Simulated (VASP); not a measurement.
# RbBr (P4/mmm) in VASP: a series of runs, part 2 of 2

VASP 6.6.1.

## (4) Single point, r2SCAN (uniaxial strain along c: -1.5 %, then relaxed in part)

POSCAR

```
RbBr
1.0
    4.1382993419      0.0000000000      0.0000000000
    0.0000000000      4.1382993419      0.0000000000
    0.0000000000      0.0000000000      4.0641861405
Rb Br
1 1
Direct
    0.0000000000      0.0000000000      0.0000000000
    0.5000000000      0.5000000000      0.5000000000
```

INCAR.step1

```
SYSTEM = RbBr
  ALGO = Normal
  EDIFF = 1E-4
  ENCUT = 520
  GGA = PE
  ISMEAR = 0
  LASPH = .True.
  LCHARG = .False.
  LREAL = .False.
  LWAVE = .True.
  NBANDS = 15
  NELM = 60
  PREC = Accurate
  SIGMA = 0.02
```

INCAR.step2

```
SYSTEM = RbBr
  ALGO = Normal
  EDIFF = 1E-6
  ENCUT = 520
  ISIF = 2
  ISMEAR = 0
  ISTART = 1
  LASPH = .True.
  LCHARG = .False.
  LMIXTAU = .True.
  LREAL = .False.
  LWAVE = .False.
  METAGGA = R2SCAN
  NBANDS = 15
  NELM = 60
  PREC = Accurate
  SIGMA = 0.02
```

KPOINTS

```
k-points
0
Gamma
  6 6 6
  0 0 0
```

Potentials or basis: VASP PAW PBE potentials, release 64 (Rb_sv, Br).

The run is started by

```bash
$ cat potpaw_PBE.64/Rb_sv/POTCAR potpaw_PBE.64/Br/POTCAR > POTCAR
$ cp INCAR.step1 INCAR
$ mpirun -np 1 vasp_std > vasp.out
$ cp INCAR.step2 INCAR
$ mpirun -np 1 vasp_std > vasp.out
```

OUTCAR:

```text
SYSTEM = RbBr
   EDIFF = 1E-6
   ENCUT = 520
   ISIF = 2
   ISMEAR = 0
   ISTART = 1
   LASPH = .True.
   LREAL = .False.
   METAGGA = R2SCAN
   NELM = 60
   PREC = Accurate

 ion  position               nearest neighbor table
   1  0.000  0.000  0.000-   2 3.56   2 3.56   2 3.56   2 3.56   2 3.56   2 3.56   2 3.56   2 3.56

   2  0.500  0.500  0.500-   1 3.56   1 3.56   1 3.56   1 3.56   1 3.56   1 3.56   1 3.56   1 3.56

  LATTYP: Found a simple tetragonal cell.
 ALAT       =     4.1382993419
 C/A-ratio  =     0.9820909037

  Lattice vectors:

 A1 = (   4.1382993419,   0.0000000000,   0.0000000000)
 A2 = (   0.0000000000,   4.1382993419,   0.0000000000)
 A3 = (   0.0000000000,   0.0000000000,   4.0641861405)

Analysis of symmetry for initial positions (statically):
=====================================================================
 Subroutine PRICEL returns:
 Original cell was already a primitive cell.

 Routine SETGRP: Setting up the symmetry group for a
 simple tetragonal supercell.

 Subroutine GETGRP returns: Found 16 space group operations
 (whereof 16 operations were pure point group operations)
 out of a pool of 16 trial point group operations.

The static configuration has the point symmetry D_4h.

Analysis of symmetry for dynamics (positions and initial velocities):
=====================================================================
 Subroutine PRICEL returns:
 Original cell was already a primitive cell.

 Routine SETGRP: Setting up the symmetry group for a
 simple tetragonal supercell.

 Subroutine GETGRP returns: Found 16 space group operations
 (whereof 16 operations were pure point group operations)
 out of a pool of 16 trial point group operations.

The dynamic configuration has the point symmetry D_4h.

 Subroutine INISYM returns: Found 16 space group operations
 (whereof 16 operations are pure point group operations),
 and found     1 'primitive' translations

[... 122 lines left out ...]
   IVDW    =     0    specifies the selected vdW correction
   LEPSILON=     F    determine dielectric tensor
   LRPA    =     F    only Hartree local field effects (RPA)
 non-spin polarized calculation
 Gauss-broadening in eV      SIGMA  =   0.02
  energy-cutoff  :      520.00
  volume of cell :       69.60
 maximum number of plane-waves:      1892
 NGX is ok and might be reduce to    32

 number of electron      16.0000002 magnetization

 Free energy of the ion-electron system (eV)
  ---------------------------------------------------
  ext. energy  EPLUGINS =         0.00000000
  ---------------------------------------------------
  free energy    TOTEN  =       -31.10836790 eV

  energy without entropy =      -31.10836790  energy(sigma->0) =      -31.10836790

 E-fermi :  -0.7782     XC(G=0):  -8.3681

 val. band max:       -0.9490348899   @ k =   0.5000   0.5000   0.0000
 cond. band min:       3.8576454426   @ k =   0.0000   0.0000   0.0000
 fundamental gap:      4.8066803325
 Fermi energy:        -0.7782357921

 k-point     1 :       0.0000    0.0000    0.0000
  band No.  band energies     occupation
      1     -26.8825      2.00000
      2     -14.0779      2.00000
      3     -10.3227      2.00000
      4     -10.3227      2.00000
      5     -10.3080      2.00000
      6      -1.1912      2.00000
      7      -1.1912      2.00000
      8      -1.0952      2.00000
      9       3.8576      0.00000
     10       5.0610      0.00000
     11       5.1420      0.00000
     12       9.6348      0.00000
     13       9.7955      0.00000
     14       9.7955      0.00000
[... 401 lines left out ...]
      2     -13.9238      2.00000
      3     -10.5656      2.00000
      4     -10.5644      2.00000
      5     -10.2463      2.00000
      6      -2.2345      2.00000
      7      -1.9026      2.00000
      8      -1.0966      2.00000
      9       5.3746      0.00000
     10       6.1189      0.00000
     11       7.9473      0.00000
     12       8.0422      0.00000
     13       8.9299      0.00000
     14      10.1343      0.00000
     15      11.3401      0.00000

 [... further k-points ...]

------------------------ aborting loop because EDIFF is reached ----------------------------------------

  FORCE on cell =-STRESS in cart. coord.  units (eV):
  Direction    XX          YY          ZZ          XY          YZ          ZX
  --------------------------------------------------------------------------------------
  -------------------------------------------------------------------------------------
  Total        0.0110847      0.0110847      0.2559745      0.0000000      0.0000000      0.0000000
  in kB        0.2551637      0.2551637      5.8923680      0.0000000      0.0000000      0.0000000
  external PRESSURE =       2.1342318 kB  Pullay stress =       0.0000000 kB

 VOLUME and BASIS-vectors are now :
 -----------------------------------------------------------------------------
  energy-cutoff  :      520.00
  volume of cell :       69.60
      direct lattice vectors                 reciprocal lattice vectors
     4.138299342  0.000000000  0.000000000     0.241645158  0.000000000  0.000000000
     0.000000000  4.138299342  0.000000000     0.000000000  0.241645158  0.000000000
     0.000000000  0.000000000  4.064186141     0.000000000  0.000000000  0.246051722

 POSITION                                       TOTAL-FORCE (eV/Angst)
 -----------------------------------------------------------------------------------
      0.00000      0.00000      0.00000         0.000000      0.000000      0.000000
      2.06915      2.06915      2.03209         0.000000      0.000000      0.000000
 -----------------------------------------------------------------------------------
    total drift:                                0.000000      0.000000     -0.000000

  FREE ENERGIE OF THE ION-ELECTRON SYSTEM (eV)
  ---------------------------------------------------
  free  energy   TOTEN  =       -31.1083678966 eV

  energy  without entropy=      -31.1083678966  energy(sigma->0) =      -31.10836790
```

OSZICAR.step1:

```text
N       E                     dE             d eps       ncg     rms          rms(c)
DAV:   1     0.780517362312E+02    0.78052E+02   -0.68444E+03  1200   0.927E+02
DAV:   2    -0.117820808062E+01   -0.79230E+02   -0.73656E+02  1628   0.168E+02
DAV:   3    -0.609621270168E+01   -0.49180E+01   -0.48982E+01  1612   0.424E+01
DAV:   4    -0.622217675810E+01   -0.12596E+00   -0.12594E+00  1714   0.613E+00
DAV:   5    -0.622325127763E+01   -0.10745E-02   -0.10745E-02  1677   0.542E-01    0.265E+00
DAV:   6    -0.602084357570E+01    0.20241E+00   -0.17749E-01  1522   0.230E+00    0.178E+00
DAV:   7    -0.598762457717E+01    0.33219E-01   -0.10283E-01  1536   0.183E+00    0.912E-01
DAV:   8    -0.599063156751E+01   -0.30070E-02   -0.13261E-02  1493   0.695E-01    0.141E-01
DAV:   9    -0.599049155418E+01    0.14001E-03   -0.51144E-04  1606   0.125E-01    0.617E-02
DAV:  10    -0.599061991728E+01   -0.12836E-03   -0.24182E-04  1297   0.101E-01    0.121E-02
DAV:  11    -0.599062028647E+01   -0.36919E-06   -0.73438E-06   992   0.189E-02
   1 F= -.59906203E+01 E0= -.59906203E+01  d E =-.388305E-43
```

Run time: 48 s. Hardware: 1 thread of Intel Xeon 6975P-C (Granite Rapids), shared host; peak memory 0.2 GiB.

What came out:

```yaml
Free_energy: -31.1084 eV
Pressure: 0.2 GPa
Band_gap_on_the_k_mesh: 4.81 eV (least direct gap 4.95 eV)
```

Caveat: the cell differs from its parent crystal (uniaxial strain along c: -1.5 %, then relaxed in part); the PAW data sets were made with another functional, which shifts forces and pressure a little. A k mesh can miss the band edges.

## (5) Single point, r2SCAN (uniaxial strain along c: -1.5 %)

POSCAR

```
RbBr
1.0
    4.1415500899      0.0000000000      0.0000000000
    0.0000000000      4.1415500899      0.0000000000
    0.0000000000      0.0000000000      4.0641861405
Rb Br
1 1
Direct
    0.0000000000      0.0000000000      0.0000000000
    0.5000000000      0.5000000000      0.5000000000
```

INCAR.step1

```
PREC = Accurate
ENCUT = 520
ISMEAR = 0
SIGMA = 0.02
LREAL = False
LASPH = True
NELM = 60
NBANDS = 15
GGA = PE
ALGO = Normal
EDIFF = 1E-4
LWAVE = True
LCHARG = False
```

INCAR.step2

```
PREC = Accurate
ENCUT = 520
EDIFF = 1E-7
ISMEAR = 0
SIGMA = 0.02
LREAL = False
LASPH = True
NELM = 60
ALGO = Normal
ISIF = 2
LWAVE = False
LCHARG = True
METAGGA = R2SCAN
LMIXTAU = True
LELF = True
LVHAR = True
NBANDS = 15
ISTART = 1
```

KPOINTS

```
Automatic mesh
0
Gamma
  6 6 6
```

The run is started by

```bash
$ cat potpaw_PBE.64/Rb_sv/POTCAR potpaw_PBE.64/Br/POTCAR > POTCAR
$ cp INCAR.step1 INCAR
$ mpirun -np 1 vasp_std > vasp.out
$ cp INCAR.step2 INCAR
$ mpirun -np 1 vasp_std > vasp.out
```

Run time: 52 s. Hardware: 1 thread of Intel Xeon 6975P-C (Granite Rapids), shared host; peak memory 0.2 GiB.

It converged, with:

- Free energy: -31.1084 eV
- Pressure: 0.2 GPa
- Band gap on the k mesh: 4.80 eV (least direct gap 4.94 eV)

Stress tensor (GPa, compression positive):
```
-0.01  0.00  0.00
 0.00 -0.01  0.00
 0.00  0.00  0.57
```

Levels at points of the mesh, in eV from the valence-band top:
```csv
k point,band 4,band 5,band 6,band 7,band 8,band 9,band 10,band 11,band 12,band 13
"(0.00, 0.00, 0.00)",-9.38,-9.36,-0.25,-0.25,-0.15,4.80,6.01,6.09,10.57,10.74
"(0.50, 0.00, 0.00)",-9.33,-9.32,-1.78,-0.33,-0.21,7.38,7.78,8.31,9.32,10.66
"(0.50, 0.50, 0.00)",-9.68,-9.29,-1.13,-1.13,0.00,5.85,6.96,8.74,8.74,11.57
"(0.00, 0.00, 0.50)",-9.32,-9.32,-1.79,-0.31,-0.31,7.43,7.81,8.43,9.28,10.52
"(0.50, 0.00, 0.50)",-9.67,-9.29,-1.16,-1.11,-0.09,5.89,6.81,8.52,8.59,11.61
"(0.50, 0.50, 0.50)",-9.59,-9.59,-1.44,-1.41,-1.41,8.81,8.81,8.91,10.07,10.07
```

Caveat: the cell differs from its parent crystal (uniaxial strain along c: -1.5 %); the PAW data sets were made with another functional, which shifts forces and pressure a little.

## (6) Summary

```csv
cell,gap on the mesh (eV),pressure (GPa)
"a = 4.149, b = 4.149, c = 4.002 Å, 2 atoms",4.77,0.4
"a = 4.157, b = 4.157, c = 4.002 Å, 2 atoms",4.75,0.3
"a = 4.138, b = 4.138, c = 4.064 Å, 2 atoms",4.81,0.2
"a = 4.142, b = 4.142, c = 4.064 Å, 2 atoms",4.80,0.2
```

Alike in all rows: task single point; level r2SCAN; potentials or basis VASP PAW PBE potentials, release 64 (Rb_sv, Br); no spin polarisation; k mesh 6 × 6 × 6; cutoff (eV) 520; smearing gaussian 0.02 eV.

Caveats: the PAW data sets were made with another functional, which shifts forces and pressure a little.

Total energies depend on the potentials used, so only differences within one code and one set of settings carry meaning.
